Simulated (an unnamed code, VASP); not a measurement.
# One calculation of TaN, two programs

```xyz
4
Lattice="3.1520 0.0000 0.0000 -1.5760 2.7297 0.0000 0.0000 0.0000 6.1043" Properties=species:S:1:pos:R:3 pbc="T T T"
Ta    0.0000    1.8198    0.1711
Ta    1.5760    0.9099    3.2232
N     0.0000    1.8198    2.1486
N     1.5760    0.9099    5.2008
```

Alike in both runs: functional PBE; k mesh 18 × 18 × 8; occupations gaussian, width 0.1 eV; no spin polarisation.

The unnamed code relaxed the structure, and its values are those at the end. VASP's run is a single point on that final structure, the one shown.

|  | VASP | unnamed code |
| --- | --- | --- |
| version | VASP 6.6.1 | unnamed code |
| potentials or method | VASP PAW PBE potentials, release 64 (Ta_sv_GW, N) | scalar-relativistic, plane waves, PAW |
| plane-wave cutoff (eV) | 700 | 420 |
| valence electrons in the cell | 36 | 36 |

|  | VASP | unnamed code | unnamed code less VASP |
| --- | --- | --- | --- |
| gap on the k mesh at the Fermi level (eV) | none | none | - |
| pressure (GPa) | 0.0 | 0.0 | +0.04 |
| rms of the force components (eV/Å) | 0.004 | 0.000 | -0.0043 |

A gap of «none» marks a metal or a gap that the smearing closes. With one functional, cell and mesh, what is left measures potentials, basis and numerics.

Neither program's run includes spin-orbit coupling.

Run times:

- unnamed code: 35 s of wall time on 4 threads of an Arm Neoverse V1, started by `dft run input.yaml --threads 4 --pin off --max-ram 12288MiB --backend cpu --events-out ev --progress --plain --runs-dir out`.

Each run was timed once on a host shared with other jobs, which can slow it. The unnamed code's time covers its whole relaxation, of 6 steps. The unnamed code was a development build. These times show the scale of the cost.
